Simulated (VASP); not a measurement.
# ZrB2 (P6/mmm) in VASP: further runs

The runs below take ZrB2 through single point, with r2SCAN, PBEsol, LDA.

All numbers are computed with VASP 6.6.1; they aren't measurements. Logs are shortened: lines on timing, memory, paths and dates and some standing lists are left out, and cuts for length are marked.

## 1. The cell of the first run

Symmetry: P6/mmm, No. 191, hexagonal system. Conventional cell: a = 3.170 Å, b = 3.170 Å, c = 3.533 Å, α = 90.00°, β = 90.00°, γ = 120.00°. Zr (site symmetry 6/mmm) has 12 B at 2.54 Å and 8 Zr at 3.17 to 3.53 Å within 3.6 Å. Within 2.4 Å of B (site symmetry -6m2) lie 3 B at 1.83 Å.

## 2. Single point, r2SCAN

POSCAR

```
ZrB2
1.0
    3.1700000000      0.0000000000      0.0000000000
   -1.5850000000      2.7453005300      0.0000000000
    0.0000000000      0.0000000000      3.5330000000
Zr B
1 2
Direct
    0.0000000000      0.0000000000      0.0000000000
    0.3333333333      0.6666666667      0.5000000000
    0.6666666667      0.3333333333      0.5000000000
```

INCAR.step1

```
SYSTEM = ZrB2
PREC = Accurate ; ENCUT = 550
ISMEAR = -1 ; SIGMA = 0.1
LREAL = .FALSE. ; LASPH = .TRUE.
NELM = 120 ; NBANDS = 16
GGA = PE ; ALGO = Normal
EDIFF = 1E-5 ; LWAVE = .TRUE.
LCHARG = .FALSE. ; GGA_COMPAT = .FALSE.
```

INCAR.step2

```
SYSTEM = ZrB2
PREC = Accurate ; ENCUT = 550
EDIFF = 1E-6 ; ISMEAR = -1
SIGMA = 0.1 ; LREAL = .FALSE.
LASPH = .TRUE. ; NELM = 120
ALGO = Normal ; ISIF = 2
LWAVE = .FALSE. ; LCHARG = .FALSE.
METAGGA = R2SCAN ; LMIXTAU = .TRUE.
NBANDS = 16 ; ISTART = 1
GGA_COMPAT = .FALSE.
```

KPOINTS

```
regular mesh
0
G
  10 10 8
  0 0 0
```

Potentials or basis: VASP PAW PBE potentials, release 64 (Zr_sv, B).

Run with:

```bash
$ cat potpaw_PBE.64/Zr_sv/POTCAR potpaw_PBE.64/B/POTCAR > POTCAR
$ cp INCAR.step1 INCAR
$ mpirun -np 1 vasp_std > vasp.out
$ cp INCAR.step2 INCAR
$ mpirun -np 1 vasp_std > vasp.out
```

OUTCAR:

```text
SYSTEM = ZrB2
   PREC = Accurate
   ENCUT = 550
   EDIFF = 1E-6
   ISMEAR = -1
   LREAL = .FALSE.
   LASPH = .TRUE.
   NELM = 120
   ISIF = 2
   METAGGA = R2SCAN
   ISTART = 1

 ion  position               nearest neighbor table
   1  0.000  0.000  0.000-   2 2.54   3 2.54   2 2.54   3 2.54   3 2.54   3 2.54   2 2.54   2 2.54
                             3 2.54   3 2.54   2 2.54   2 2.54
   2  0.333  0.667  0.500-   3 1.83   3 1.83   3 1.83   1 2.54   1 2.54   1 2.54   1 2.54   1 2.54
                             1 2.54
   3  0.667  0.333  0.500-   2 1.83   2 1.83   2 1.83   1 2.54   1 2.54   1 2.54   1 2.54   1 2.54
                             1 2.54

  LATTYP: Found a hexagonal cell.
 ALAT       =     3.1700000000
 C/A-ratio  =     1.1145110410

  Lattice vectors:

 A1 = (   3.1700000000,   0.0000000000,   0.0000000000)
 A2 = (  -1.5850000000,   2.7453005300,   0.0000000000)
 A3 = (   0.0000000000,   0.0000000000,   3.5330000000)

Analysis of symmetry for initial positions (statically):
=====================================================================
 Subroutine PRICEL returns:
 Original cell was already a primitive cell.

 Routine SETGRP: Setting up the symmetry group for a
 hexagonal supercell.

 Subroutine GETGRP returns: Found 24 space group operations
 (whereof 24 operations were pure point group operations)
 out of a pool of 24 trial point group operations.

The static configuration has the point symmetry D_6h.

Analysis of symmetry for dynamics (positions and initial velocities):
=====================================================================
 Subroutine PRICEL returns:
 Original cell was already a primitive cell.

 Routine SETGRP: Setting up the symmetry group for a
 hexagonal supercell.

 Subroutine GETGRP returns: Found 24 space group operations
 (whereof 24 operations were pure point group operations)
 out of a pool of 24 trial point group operations.

The dynamic configuration has the point symmetry D_6h.

 Subroutine INISYM returns: Found 24 space group operations
 (whereof 24 operations are pure point group operations),
 and found     1 'primitive' translations

----------------------------------------------------------------------------------------

                                     Primitive cell

  volume of cell :      30.7463

  direct lattice vectors                    reciprocal lattice vectors
     3.170000000  0.000000000  0.000000000     0.315457413  0.182129422  0.000000000
    -1.585000000  2.745300530  0.000000000     0.000000000  0.364258845  0.000000000
     0.000000000  0.000000000  3.533000000     0.000000000  0.000000000  0.283045570

  length of vectors
     3.170000000  3.170000000  3.533000000     0.364258845  0.364258845  0.283045570

  position of ions in fractional coordinates (direct lattice)
     0.000000000  0.000000000  0.000000000
     0.333333333  0.666666667  0.500000000
     0.666666667  0.333333333  0.500000000

  ion indices of the primitive-cell ions
   primitive index   ion index
                 1           1
                 2           2
                 3           3

----------------------------------------------------------------------------------------

 KPOINTS: regular mesh

Automatic generation of k-mesh.
 Grid dimensions read from file:
 generate k-points for:   10   10    8

 Generating k-lattice:

  Cartesian coordinates                     Fractional coordinates (reciprocal lattice)
     0.031545741  0.018212942  0.000000000     0.100000000  0.000000000  0.000000000
     0.000000000  0.036425884  0.000000000     0.000000000  0.100000000  0.000000000
     0.000000000  0.000000000  0.035380696     0.000000000  0.000000000  0.125000000

  Length of vectors
     0.036425884  0.036425884  0.035380696

  Shift w.r.t. Gamma in fractional coordinates (k-lattice)
     0.000000000  0.000000000  0.000000000

 Subroutine IBZKPT returns following result:
 ===========================================

 Found     70 irreducible k-points:

 Following reciprocal coordinates:
            Coordinates               Weight
  0.000000  0.000000  0.000000      1.000000
  0.100000 -0.000000  0.000000      6.000000
  0.200000 -0.000000  0.000000      6.000000
  0.300000  0.000000  0.000000      6.000000
  0.400000  0.000000  0.000000      6.000000
  0.500000  0.000000  0.000000      3.000000
[... 16 lines left out ...]
  0.300000  0.100000  0.125000     24.000000
  0.400000  0.100000  0.125000     24.000000
 [... further k-points ...]
   k-points           NKPTS =     70   k-points in BZ     NKDIM =     70   number of bands    NBANDS=     16
   number of dos      NEDOS =    301   number of ions     NIONS =      3
   total plane-waves  NPLWV =  16128
   dimension x,y,z NGX =    24 NGY =   24 NGZ =   28
   dimension x,y,z NGXF=    48 NGYF=   48 NGZF=   56
   ions per type =               1   2
   NGX,Y,Z   is equivalent  to a cutoff of  12.59, 12.59, 13.18 a.u.
   NGXF,Y,Z  is equivalent  to a cutoff of  25.17, 25.17, 26.35 a.u.
 SYSTEM =  ZrB2
   PREC   = accura    normal or accurate (medium, high low for compatibility)
   ISTART =      1    job   : 0-new  1-cont  2-samecut
   ICHARG =      0    charge: 1-file 2-atom 10-const
   ISPIN  =      1    spin polarized calculation?
   LNONCOLLINEAR =      F non collinear calculations
   LSORBIT =      F    spin-orbit coupling
   LASPH  =      T    aspherical Exc in radial PAW
   ENCUT  =  550.0 eV  40.42 Ry    6.36 a.u.   6.06  6.06  6.76*2*pi/ulx,y,z
   NELM   =    120;   NELMIN=  2; NELMDL=  0     # of ELM steps
   EDIFF  = 0.1E-05   stopping-criterion for ELM
   LREAL  =      F    real-space projection
   EDIFFG = 0.1E-04   stopping-criterion for IOM
   NSW    =      0    number of steps for IOM
   IBRION =     -1    ionic relax: 0-MD 1-quasi-New 2-CG
   NFREE  =      0    steps in history (QN), initial steepest desc. (CG)
   ISIF   =      2    stress and relaxation
   ISYM   =      2    0-nonsym 1-usesym 2-fastsym
   POTIM  = 0.5000    time-step for ionic-motion
   TEBEG  =    0.0;   TEEND  =   0.0 temperature during run
   PSTRESS=    0.0 pullay stress
   NELECT =      18.0000    total number of electrons
   NUPDOWN=      -1.0000    fix difference up-down
   EMIN   =  10.00;   EMAX   =-10.00  energy-range for DOS
   EFERMI =   0.00;   METHOD = LEGACY
   ISMEAR =    -1;   SIGMA  =   0.10  broadening in eV -4-tet -1-fermi 0-gaus
   EFERMI_NEDOS =   21; number of points for ismear=-14 and -15
   IALGO  =     38    algorithm
   IMIX   =      4    mixing-type and parameters
     AMIX     =   0.40;   BMIX     =  1.00
     AMIX_MAG =   1.60;   BMIX_MAG =  1.00
  volume/ion in A,a.u.               =      10.25        69.16
  Fermi-wavevector in a.u.,A,eV,Ry     =   1.369519  2.588016 25.518847  1.875582
  Thomas-Fermi vector in A             =   2.495387
   LORBIT       =      0    0 simple, 1 ext, 2 COOP (PROOUT), +10 PAW based schemes
   METAGGA = R2SCAN    functional components
   LHFCALC =     F    Hartree Fock is set to
   AEXX    =    0.0000 exact exchange contribution
   IVDW    =     0    specifies the selected vdW correction
   LEPSILON=     F    determine dielectric tensor
   LRPA    =     F    only Hartree local field effects (RPA)
 non-spin polarized calculation
  energy-cutoff  :      550.00
  volume of cell :       30.75
 maximum number of plane-waves:       922
   NGX = 13   NGY = 13   NGZ = 13

 number of electron      18.0000000 magnetization

 Free energy of the ion-electron system (eV)
  ---------------------------------------------------
  ext. energy  EPLUGINS =         0.00000000
  ---------------------------------------------------
  free energy    TOTEN  =       -40.63763911 eV

  energy without entropy =      -40.62687829  energy(sigma->0) =      -40.63225870

 E-fermi :  10.5894     XC(G=0): -13.3756

 val. band max:       10.5425140220   @ k =   0.2000   0.2000   0.1250
 cond. band min:      10.7334496178   @ k =   0.1000  -0.0000   0.5000
 fundamental gap:      0.1909355958
 Fermi energy:        10.5894044524

 k-point     1 :       0.0000    0.0000    0.0000
  band No.  band energies     occupation
      1     -39.7634      2.00000
      2     -17.2556      2.00000
      3     -16.6859      2.00000
      4     -16.6859      2.00000
      5      -2.9931      2.00000
      6       7.8589      2.00000
[... 8 lines left out ...]
     15      15.9905      0.00000
     16      15.9905      0.00000

 k-point     2 :       0.1000   -0.0000    0.0000
  band No.  band energies     occupation
      1     -39.7516      2.00000
      2     -17.2381      2.00000
      3     -16.7872      2.00000
      4     -16.7075      2.00000
      5      -2.7813      2.00000
      6       7.2268      2.00000
[... 8 lines left out ...]
     15      16.7482      0.00000
     16      17.2833      0.00000

 k-point     3 :       0.2000   -0.0000    0.0000
  band No.  band energies     occupation
      1     -39.7206      2.00000
      2     -17.1920      2.00000
      3     -17.0445      2.00000
      4     -16.7636      2.00000
      5      -2.1792      2.00000
      6       5.8472      2.00000
[... 8 lines left out ...]
     15      17.8164      0.00000
     16      18.5878      0.00000

 k-point     4 :       0.3000    0.0000    0.0000
  band No.  band energies     occupation
      1     -39.6820      2.00000
      2     -17.3485      2.00000
      3     -17.1344      2.00000
      4     -16.8320      2.00000
      5      -1.2611      2.00000
      6       4.2841      2.00000
[... 8 lines left out ...]
     15      18.8259      0.00000
     16      21.0545      0.00000
[... 324 lines left out ...]
 k-point    22 :       0.2000    0.1000    0.1250
  band No.  band energies     occupation
      1     -39.6926      2.00000
      2     -17.2244      2.00000
      3     -17.1945      2.00000
      4     -16.8294      2.00000
      5      -1.4624      2.00000
      6       5.0096      2.00000
[... 8 lines left out ...]
     15      18.3097      0.00000
     16      19.6412      0.00000

 k-point    23 :       0.3000    0.1000    0.1250
  band No.  band energies     occupation
      1     -39.6575      2.00000
      2     -17.4627      2.00000
      3     -17.1494      2.00000
      4     -16.9091      2.00000
      5      -0.4898      2.00000
      6       3.4958      2.00000
[... 8 lines left out ...]
     15      18.5196      0.00000
     16      21.5314      0.00000

 k-point    24 :       0.4000    0.1000    0.1250
  band No.  band energies     occupation
      1     -39.6357      2.00000
      2     -17.6120      2.00000
      3     -17.1148      2.00000
      4     -16.9578      2.00000
      5       0.6811      2.00000
      6       2.0415      2.00000
[... 8 lines left out ...]
     15      19.3198      0.00000
     16      21.2293      0.00000

 [... further k-points ...]
[... 5 lines left out ...]
  --------------------------------------------------------------------------------------
  -------------------------------------------------------------------------------------
  Total        0.0280137      0.0280137      0.4595368      0.0000000     -0.0000000     -0.0000000
  in kB        1.4597833      1.4597833     23.9462795      0.0000000     -0.0000000     -0.0000000
  external PRESSURE =       8.9552820 kB  Pullay stress =       0.0000000 kB

 VOLUME and BASIS-vectors are now :
 -----------------------------------------------------------------------------
  energy-cutoff  :      550.00
  volume of cell :       30.75
      direct lattice vectors                 reciprocal lattice vectors
     3.170000000  0.000000000  0.000000000     0.315457413  0.182129422  0.000000000
    -1.585000000  2.745300530  0.000000000     0.000000000  0.364258845  0.000000000
     0.000000000  0.000000000  3.533000000     0.000000000  0.000000000  0.283045570

 POSITION                                       TOTAL-FORCE (eV/Angst)
 -----------------------------------------------------------------------------------
      0.00000      0.00000      0.00000         0.000000      0.000000      0.000000
     -0.00000      1.83020      1.76650         0.000000     -0.000000      0.000000
      1.58500      0.91510      1.76650        -0.000000      0.000000      0.000000
 -----------------------------------------------------------------------------------
    total drift:                               -0.000000      0.000000      0.000000

  FREE ENERGIE OF THE ION-ELECTRON SYSTEM (eV)
  ---------------------------------------------------
  free  energy   TOTEN  =       -40.6376391100 eV

  energy  without entropy=      -40.6268782939  energy(sigma->0) =      -40.63225870
```

It took 88 s on 1 thread of Intel Xeon 8481C, shared host; peak memory 0.17 GiB.

Results:

- Free energy: -40.6376 eV
- Pressure: 0.9 GPa
- Band gap on the k mesh: zero (bands 9 and 10 overlap by 0.86 eV)

Stress tensor (GPa, compression positive):
```
0.15 0.00 0.00
0.00 0.15 0.00
0.00 0.00 2.39
```

Caveat: the PAW data sets were made with another functional, which shifts forces and pressure a little.

## 3. Single point, PBEsol

INCAR

```
SYSTEM = ZrB2
PREC     = Accurate       ! precision mode
ENCUT    = 500            ! plane-wave cutoff, eV
EDIFF    = 1E-6           ! SCF threshold, eV
ISMEAR   = -1             ! smearing method
SIGMA    = 0.1            ! smearing width, eV
LREAL    = .False.        ! projectors in reciprocal space
LASPH    = .True.         ! aspherical terms in the spheres
NELM     = 120            ! most SCF steps
ALGO     = Normal         ! electronic algorithm
ISIF     = 2              ! what is computed and relaxed
LWAVE    = .False.        ! write WAVECAR
LCHARG   = .False.        ! write CHGCAR
GGA      = PS             ! functional
NBANDS   = 16             ! bands
GGA_COMPAT= .False.
```

KPOINTS

```
Automatic mesh
0
Gamma
  10 10 8
  0 0 0
```

POSCAR is that of step 2.

Potentials or basis: VASP PAW PBE potentials, release 64 (Zr_sv, B).

Run with:

```bash
$ cat potpaw_PBE.64/Zr_sv/POTCAR potpaw_PBE.64/B/POTCAR > POTCAR
$ mpirun -np 1 vasp_std > vasp.out
```

Wall time 20 s (1 thread of Intel Xeon 8481C, shared host); peak memory 0.16 GiB.

Results (log left out):

```yaml
Free_energy: -26.3985 eV
Pressure: -3.7 GPa
Band_gap_on_the_k_mesh: zero (bands 9 and 10 overlap by 0.80 eV)
```

Stress tensor (GPa, compression positive):
```
-3.60  0.00  0.00
 0.00 -3.60  0.00
 0.00  0.00 -3.92
```

Levels at points of the mesh, in eV from the Fermi level:
| k point | band 7 | band 8 | band 9 | band 10 | band 11 | band 12 |
| --- | --- | --- | --- | --- | --- | --- |
| (0.00, 0.00, 0.00) | -2.54 | -2.54 | -2.24 | 3.48 | 3.48 | 4.28 |
| (0.50, 0.00, 0.00) | -3.82 | -2.95 | -2.63 | 2.34 | 2.38 | 5.03 |
| (0.00, 0.00, 0.50) | -0.85 | -0.85 | 0.39 | 0.39 | 0.85 | 0.85 |
| (0.50, 0.00, 0.50) | -4.52 | -4.06 | -1.90 | 3.82 | 4.17 | 5.40 |

Caveat: the cell stands under tension; the PAW data sets were made with another functional, which shifts forces and pressure a little.

## 4. Single point, LDA

INCAR

```
SYSTEM = ZrB2
PREC = Accurate ; ENCUT = 500
EDIFF = 1E-6 ; ISMEAR = -1
SIGMA = 0.1 ; LREAL = .FALSE.
LASPH = .TRUE. ; NELM = 120
ALGO = Normal ; ISIF = 2
LWAVE = .FALSE. ; LCHARG = .FALSE.
GGA = CA ; NBANDS = 16
GGA_COMPAT = .FALSE.
```

KPOINTS

```
Automatic mesh
0
G
  10 10 8
  0 0 0
```

POSCAR is that of step 3.

Potentials or basis: VASP PAW LDA potentials, release 64 (Zr_sv, B).

Run with:

```bash
$ cat potpaw_LDA.64/Zr_sv/POTCAR potpaw_LDA.64/B/POTCAR > POTCAR
$ mpirun -np 1 vasp_std > vasp.out
```

Wall time 18 s (1 thread of Intel Xeon 8481C, shared host); peak memory 0.15 GiB.

It converged, with:

- Free energy: -27.4568 eV
- Pressure: -8.3 GPa
- Band gap on the k mesh: zero (bands 9 and 10 overlap by 0.80 eV)

Stress tensor (GPa, compression positive):
```
-8.53  0.00  0.00
 0.00 -8.53  0.00
 0.00  0.00 -7.79
```

Levels at points of the mesh, in eV from the Fermi level:
| k point | band 5 | band 6 | band 7 | band 8 | band 9 | band 10 | band 11 | band 12 | band 13 | band 14 |
| --- | --- | --- | --- | --- | --- | --- | --- | --- | --- | --- |
| (0.00, 0.00, 0.00) | -12.48 | -2.54 | -2.54 | -2.51 | -2.21 | 3.45 | 3.45 | 4.22 | 4.22 | 5.09 |
| (0.50, 0.00, 0.00) | -8.79 | -8.25 | -3.80 | -2.95 | -2.60 | 2.33 | 2.36 | 4.99 | 5.08 | 6.64 |
| (0.00, 0.00, 0.50) | -10.41 | -6.83 | -0.87 | -0.87 | 0.40 | 0.40 | 0.84 | 0.84 | 1.87 | 5.12 |
| (0.50, 0.00, 0.50) | -9.70 | -6.79 | -4.51 | -4.04 | -1.86 | 3.78 | 4.26 | 5.36 | 6.33 | 6.53 |

Caveat: the cell stands under tension.

## 5. The runs side by side

| level | potentials or basis | cutoff (eV) | gap on the mesh (eV) | pressure (GPa) |
| --- | --- | --- | --- | --- |
| r2SCAN | VASP PAW PBE potentials, release 64 (Zr_sv, B) | 550 | none | 0.9 |
| PBEsol | VASP PAW PBE potentials, release 64 (Zr_sv, B) | 500 | none | -3.7 |
| LDA | VASP PAW LDA potentials, release 64 (Zr_sv, B) | 500 | none | -8.3 |

Alike in all rows: task single point; no spin polarisation; cell as given; k mesh 10 × 10 × 8; smearing fermi-dirac 0.1 eV.

Caveats: the PAW data sets were made with another functional, which shifts forces and pressure a little (at least some runs); the cell stands under tension (at least some runs).

Total energies depend on the potentials used, so only differences within one code and one set of settings carry meaning.

The gap in the log of VASP goes by the Fermi energy; the results here count the filled bands.